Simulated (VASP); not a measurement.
Wanted: the native input for a VASP 6.6.1 run.

* Task: single point
* Functional: PBE
* Potentials or basis: VASP PAW PBE potentials, release 64 (B, P)
* Cutoff: 520 eV
* k mesh: 8 × 8 × 8
* Occupations: gaussian, width 0.02 eV
* Spin: no spin polarisation
* Dipole correction: no
* Further INCAR settings: ALGO = Normal; EDIFF = 1e-06; NBANDS = 26

The structure of BP lies in POSCAR:

```
BP
1.0
   -3.1533709670      3.1533709670      2.6621911955
    3.1533709670     -3.1533709670      2.6621911955
    3.1533709670      3.1533709670     -2.6621911955
B P
4 4
Direct
    0.5388659667      0.0388659667      0.2056173236
    0.8332486431      0.3332486431      0.7943826764
    0.0388659667      0.8332486431      0.5000000000
    0.3332486431      0.5388659667      0.5000000000
    0.6646929028      0.4631924874      0.5000000000
    0.9631924874      0.1646929028      0.5000000000
    0.1646929028      0.6646929028      0.2015004154
    0.4631924874      0.9631924874      0.7984995846
```

The cell was generated, and may not be a known phase.

The input as run:

INCAR

```
SYSTEM = BP
PREC = Accurate
ENCUT = 520
EDIFF = 1E-6
ISMEAR = 0
SIGMA = 0.02
LREAL = .False.
LASPH = .True.
NELM = 60
ALGO = Normal
ISIF = 2
LWAVE = .False.
LCHARG = .False.
GGA = PE
NBANDS = 26
```

KPOINTS

```
regular mesh
0
Gamma
  8 8 8
  0 0 0
```

Potentials or basis: VASP PAW PBE potentials, release 64 (B, P).

Launch:

```bash
$ cat potpaw_PBE.64/B/POTCAR potpaw_PBE.64/P/POTCAR > POTCAR
$ mpirun -np 1 vasp_std > vasp.out
```

It gave:

The pressure is -0.2 GPa and the largest force is 0.006 eV/Å. The band gap on the k mesh is 1.24 eV (least direct gap 1.59 eV).

Wall time 3.5 min on 1 thread of Oxide Virtual Turin-like Processor, on a shared host, peak memory 0.27 GiB.
